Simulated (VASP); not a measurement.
Cu, 8 atoms in the cell. Symmetry: I4mm, No. 107, tetragonal system. Conventional cell: a = 5.112 Å, b = 5.112 Å, c = 7.230 Å, α = 90.00°, β = 90.00°, γ = 90.00°. Within 3.1 Å of Cu (site symmetry 4mm) lie 13 Cu at 2.17 to 3.01 Å. Cu (site symmetry m) has 12 Cu at 2.17 to 3.01 Å within 3.1 Å. Within 3.4 Å of Cu (site symmetry 2mm) lie 12 Cu at 2.56 to 2.63 Å. Within 3.4 Å of Cu (site symmetry 4mm) lie 13 Cu at 2.56 to 3.01 Å.  This cell differs from its parent crystal: atom 1 (Cu) moved -0.600 Å towards its neighbour atom 8 (Cu) at 3.615 Å.

- Program: VASP 6.6.1
- Task: single point
- Functional: PBE
- Potentials or basis: VASP PAW PBE potentials, release 64 (Cu)
- Cutoff: 520 eV
- k mesh: 12 × 12 × 12
- Occupations: gaussian, width 0.15 eV
- Spin: no spin polarisation
- Dipole correction: no
- Further INCAR settings: ALGO = Fast; EDIFF = 1e-06; NBANDS = 54

Potentials or basis: VASP PAW PBE potentials, release 64 (Cu).

Launch:

```sh
$ cat potpaw_PBE.64/Cu/POTCAR > POTCAR
$ mpirun -np 1 vasp_std > vasp.out
```

Hardware: 1 thread of AMD EPYC 9R45 96-Core Processor (Zen 5) (shared host).

How long does it take, and how much memory?

Run time: 15 min on 1 thread of AMD EPYC 9R45 96-Core Processor (Zen 5), on a shared host, peak memory 0.62 GiB. Counts: scf iterations 18, k points 163.
